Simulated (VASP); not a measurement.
Set up this calculation in VASP 6.6.1, as the native input.

```yaml
Task: single point
Functional: PBE
Potentials_or_basis: VASP PAW PBE potentials, release 64 (Ta_pv, Si)
Cutoff: 500 eV
k_mesh: 4 × 4 × 3
Occupations: gaussian, width 0.2 eV
Spin: no spin polarisation
Dipole_correction: no
Further_INCAR_settings: ALGO = Normal; EDIFF = 1e-06; NBANDS = 38
```

The structure of Ta5Si lies in POSCAR:

```
Ta5Si
1.0
    5.0201956732      0.0000000033      0.0000000000
   -2.5100978394      4.3476169833      0.0000000000
    0.0000000000      0.0000000000      4.8593429563
Ta Si
5 1
Direct
    0.3333333333      0.6666666667      0.0000000000
    0.6666666667      0.3333333333      0.0000000000
    0.6688262379      0.0000000000      0.5000000000
    0.0000000000      0.6688262379      0.5000000000
    0.3311737621      0.3311737621      0.5000000000
    0.0000000000      0.0000000000      0.0000000000
```

The cell was generated, and may not be a known phase.

These files were run (other wordings do the same):

INCAR

```
SYSTEM = Ta5Si
PREC = Accurate ; ENCUT = 500
EDIFF = 1E-6 ; ISMEAR = 0
SIGMA = 0.2 ; LREAL = .False.
LASPH = .True. ; NELM = 120
ALGO = Normal ; ISIF = 2
LWAVE = .False. ; LCHARG = .False.
GGA = PE ; NBANDS = 38
GGA_COMPAT = .False.
```

KPOINTS

```
regular mesh
0
Gamma
  4 4 3
  0 0 0
```

Potentials or basis: VASP PAW PBE potentials, release 64 (Ta_pv, Si).

Run with:

```console
$ cat potpaw_PBE.64/Ta_pv/POTCAR potpaw_PBE.64/Si/POTCAR > POTCAR
$ mpirun -np 1 vasp_std > vasp.out
```

It gave:

```json
{"Pressure": "-0.2 GPa", "Largest force": "0.074 eV/Å", "Band gap on the k mesh": "zero (an odd number of electrons rules out a gap without spin polarisation)"}
```

Caveat: the k points lie up to 0.43 Å⁻¹ apart, too coarse for converged energies and pressures of a metal; spin-orbit coupling is left out, which moves the levels of the heavy elements.

Run time: 43 s on 1 thread of Intel Xeon 8481C, on a shared host, peak memory 0.23 GiB.
